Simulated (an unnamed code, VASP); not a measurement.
One calculation of BN, two programs

```
CELL_PARAMETERS angstrom
0.02864 1.79169 1.79169
1.79169 0.02864 1.79169
1.79169 1.79169 0.02864
ATOMIC_POSITIONS crystal
B 0.00025 0.00025 0.00025
N 0.24975 0.24975 0.24975
```

Change from the starting cell: strained cell.

Alike in both runs: functional LDA; k mesh 9 × 9 × 9; occupations gaussian, width 0.02 eV; no spin polarisation.

The unnamed code relaxed the structure, and its values are those at the end. VASP's run is a single point on that final structure, the one shown.

|  | VASP | unnamed code |
| --- | --- | --- |
| version | VASP 6.6.1 | unnamed code |
| potentials or method | VASP PAW LDA potentials, release 64 (B, N), cutoff 600 eV | scalar-relativistic, plane waves, PAW |
| valence electrons in the cell | 8 | 8 |

|  | VASP | unnamed code | unnamed code less VASP |
| --- | --- | --- | --- |
| gap on the k mesh at the Fermi level (eV) | 4.49 | 4.50 | +0.011 |
| least direct gap on the mesh (eV) | 8.33 | 8.34 | +0.005 |
| pressure (GPa) | 10.2 | 9.1 | -1.11 |
| rms of the force components (eV/Å) | 0.004 | 0.000 | -0.0040 |

LDA's correlation is that of Perdew and Zunger in VASP and of Perdew and Wang (1992) in the unnamed code. The unnamed code's warnings: stress scf threshold loose.

How long it took:

- unnamed code: 1.1 s of wall time on 4 threads of an Intel Xeon 6975P-C (Granite Rapids), started by `dft run input.yaml --threads 4 --pin off --max-ram 10240MiB --backend cpu --events-out ev --progress --plain --runs-dir out`.

Each run was timed once on a shared host, so it is rough. The unnamed code's time covers its whole relaxation, of 4 steps. The unnamed code was a development build.
